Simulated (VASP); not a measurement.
Crystal: CdF2.

```
CELL_PARAMETERS angstrom
0.04041 2.69418 2.69418
2.69418 0.04041 2.69418
2.73459 2.73459 0.00000
ATOMIC_POSITIONS crystal
Cd 0.00000 0.00000 0.00000
F 0.24832 0.24832 0.25168
F 0.75168 0.75168 0.74832
```

This cell differs from its parent crystal: shear xy strain +3.0%.

Base run:

* Program: VASP 6.6.1
* Functional: r2SCAN
* Potentials or basis: VASP PAW PBE potentials, release 64 (Cd, F)
* Cutoff: 520 eV
* k mesh: 8 × 8 × 8
* Occupations: gaussian, width 0.01 eV
* Spin: no spin polarisation

Its results: band gap on the k mesh 3.75 eV (least direct gap 4.20 eV); pressure 1.1 GPa; largest force 0.013 eV/Å.

The run is repeated on the same cell with these changes: functional from r2SCAN to PBE; occupations from gaussian, width 0.01 eV to fermi-dirac, width 0.02 eV. What comes out?

Band gap on the k mesh 3.07 eV (least direct gap 3.51 eV); pressure 6.3 GPa; largest force 0.020 eV/Å.

Caveats: the PAW data sets were made with another functional, which shifts forces and pressure a little (at least some runs); the cell stands under pressure (at least some runs).

A k mesh can miss the band edges.

Wall-clock times with 3 atoms in the input: PBE single point, 31 s; r2SCAN single point, 2 min. They ran on one MPI rank of AMD EPYC 9R45 (Zen 5). Launch command: `mpirun -np 1 vasp_std > vasp.out`. Each time covers all that its run computed. The hosts were shared with other jobs, which can slow a run.
